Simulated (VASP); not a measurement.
Write the native input for VASP 6.6.1 that does the following.

```
Task                   : single point
Functional             : PBE
Dispersion             : D3(BJ)
Potentials or basis    : VASP PAW PBE potentials, release 64 (Mo_sv, S)
Cutoff                 : 500 eV
k mesh                 : 6 × 6 × 2
Occupations            : gaussian, width 0.1 eV
Spin                   : no spin polarisation
Dipole correction      : no
Further INCAR settings : ALGO = Normal; EDIFF = 1e-06; NBANDS = 35
```

The structure of MoS2 lies in POSCAR:

```
MoS2
1.0
    3.1690000000      0.0000000000      0.0000000000
   -1.5845000000      2.7444345050      0.0000000000
    0.0000000000      0.0000000000     12.3240000000
Mo S
2 4
Direct
    0.3333333330      0.6666666670      0.2500000000
    0.6666666670      0.3333333330      0.7500000000
    0.3333333330      0.6666666670      0.6230000000
    0.6666666670      0.3333333330      0.1230000000
    0.3333333330      0.6666666670      0.8770000000
    0.6666666670      0.3333333330      0.3770000000
```

One way to write it, as run:

INCAR

```
SYSTEM = MoS2
PREC = Accurate
ENCUT = 500
EDIFF = 1E-6
ISMEAR = 0
SIGMA = 0.1
LREAL = .FALSE.
LASPH = .TRUE.
NELM = 120
ALGO = Normal
ISIF = 2
LWAVE = .FALSE.
LCHARG = .FALSE.
GGA = PE
IVDW = 12
NBANDS = 35
GGA_COMPAT = .FALSE.
```

KPOINTS

```
Automatic mesh
0
G
  6 6 2
  0 0 0
```

Potentials or basis: VASP PAW PBE potentials, release 64 (Mo_sv, S).

Launch:

```console
$ cat potpaw_PBE.64/Mo_sv/POTCAR potpaw_PBE.64/S/POTCAR > POTCAR
$ mpirun -np 1 vasp_std > vasp.out
```

It gave:

```
Pressure                   : -2.0 GPa
Largest force              : 0.071 eV/Å
Band gap on the k mesh     : 0.90 eV (least direct gap 1.66 eV)
Dispersion energy per atom : -0.423 eV
```

Wall time 58 s on 1 thread of Intel Xeon 8481C, with other jobs on the host, peak memory 0.24 GiB.
